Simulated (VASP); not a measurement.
CmAs, 2 atoms in the cell. Symmetry: Fm-3m, No. 225, cubic system. Conventional cell: a = 6.054 Å, b = 6.054 Å, c = 6.054 Å, α = 90.00°, β = 90.00°, γ = 90.00°. Within 4.0 Å of Cm (site symmetry m-3m) lie 6 As at 3.03 Å. As (site symmetry m-3m) has 6 Cm at 3.03 Å within 4.0 Å. 

| Quantity | Value |
| --- | --- |
| Program | VASP 6.6.1 |
| Task | single point |
| Functional | PBE |
| Potentials or basis | VASP PAW PBE potentials, release 64 (Cm, As) |
| Cutoff | 500 eV |
| k mesh | 6 × 6 × 6 |
| Occupations | gaussian, width 0.05 eV |
| Spin | collinear spin |
| Starting moments | [7.0, 0.0] μB |
| Hubbard terms | Cm f U = 2.0 eV |
| Dipole correction | no |
| Further INCAR settings | ALGO = Normal; EDIFF = 1e-06; NBANDS = 22 |

Potentials or basis: VASP PAW PBE potentials, release 64 (Cm, As).

Command:

```console
$ cat potpaw_PBE.64/Cm/POTCAR potpaw_PBE.64/As/POTCAR > POTCAR
$ mpirun -np 1 vasp_std > vasp.out
```

Hardware: 1 thread of Intel Xeon 8259CL (shared host).

Task: Estimate the wall time of this run.

Result: Wall time 2.7 min on 1 thread of Intel Xeon 8259CL, with other jobs on the host, peak memory 0.24 GiB. Counts: scf iterations 25, k points 16.
